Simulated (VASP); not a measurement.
The system is Pb3O2.

```
CELL_PARAMETERS angstrom
4.27472 0.00000 0.00000
-2.13736 3.70202 0.00000
0.00000 0.00000 6.65078
ATOMIC_POSITIONS crystal
Pb 0.00000 0.00000 0.00000
Pb 0.33333 0.66667 0.64500
Pb 0.66667 0.33333 0.35500
O 0.33333 0.66667 0.24500
O 0.66667 0.33333 0.75500
```

```yaml
Program: VASP 6.6.1
Task: relaxation of cell and atoms
Functional: PBE
Potentials_or_basis: VASP PAW PBE potentials, release 64 (Pb_d, O)
Cutoff: 600 eV
k_mesh: 6 × 6 × 4
Occupations: gaussian, width 0.1 eV
Spin: no spin polarisation
```

At the start: pressure 3.4 GPa; volume 21.05 Å³/atom.

Problem. How do energy, volume and symmetry change on relaxing?

Solution. Over 22 steps the energy falls by 300.7 meV/atom and the volume is 20.64 Å³/atom (-1.9 %); space group P-3m1 (No. 164, to 0.1 Å) before and after.

The path:
```tsv
step	energy change (eV)	largest force (eV/Å)	pressure (GPa)	volume (Å³)
1	0.0000	0.7335	3.38	105.25
2	-0.1795	0.4159	-1.26	112.12
3	-0.1959	0.3272	-2.87	115.31
4	-0.3643	0.3645	-2.95	115.18
5	-0.8270	0.5227	-1.89	113.93
6	-0.8588	1.5838	6.14	107.85
7	-1.0607	0.8663	1.62	111.22
8	-1.1697	0.5221	-2.08	115.98
9	-1.1728	0.5839	-1.51	115.29
10	-1.2648	0.5428	-0.84	111.86
11	-1.3410	0.5618	0.07	107.44
12	-1.3685	0.3490	2.71	98.75
13	-1.3909	0.5540	1.07	103.19
14	-1.4689	0.1185	-1.03	103.73
15	-1.4709	0.1307	-1.35	103.83
16	-1.4793	0.2121	1.69	100.24
17	-1.4911	0.1614	0.31	101.77
18	-1.4981	0.1249	0.08	102.46
19	-1.5024	0.0816	-0.27	103.49
20	-1.5025	0.0782	-0.29	103.59
21	-1.5024	0.0328	0.50	102.82
22	-1.5033	0.0268	0.10	103.21
```

Final structure:
```cif
data_structure
_symmetry_space_group_name_H-M 'P 1'
_symmetry_Int_Tables_number 1
_cell_length_a 3.6386
_cell_length_b 3.6386
_cell_length_c 9.0016
_cell_angle_alpha 90.000
_cell_angle_beta 90.000
_cell_angle_gamma 120.000
_cell_volume 103.21
loop_
_atom_site_label
_atom_site_type_symbol
_atom_site_fract_x
_atom_site_fract_y
_atom_site_fract_z
_atom_site_occupancy
Pb1 Pb 0.00000 0.00000 0.00000 1
Pb2 Pb 0.33333 0.66667 0.65932 1
Pb3 Pb 0.66667 0.33333 0.34068 1
O1 O 0.33333 0.66667 0.18153 1
O2 O 0.66667 0.33333 0.81847 1
```

Caveat: a cell axis changed by over 15 % at a fixed basis, so the end point is rough.

Time and hardware: the PBE cell relaxation behind this (5 atoms in its input) took 12 min of wall time on one MPI rank of AMD EPYC 9R45 (Zen 5). The command was `mpirun -np 1 vasp_std > vasp.out`. The host was shared with other jobs.
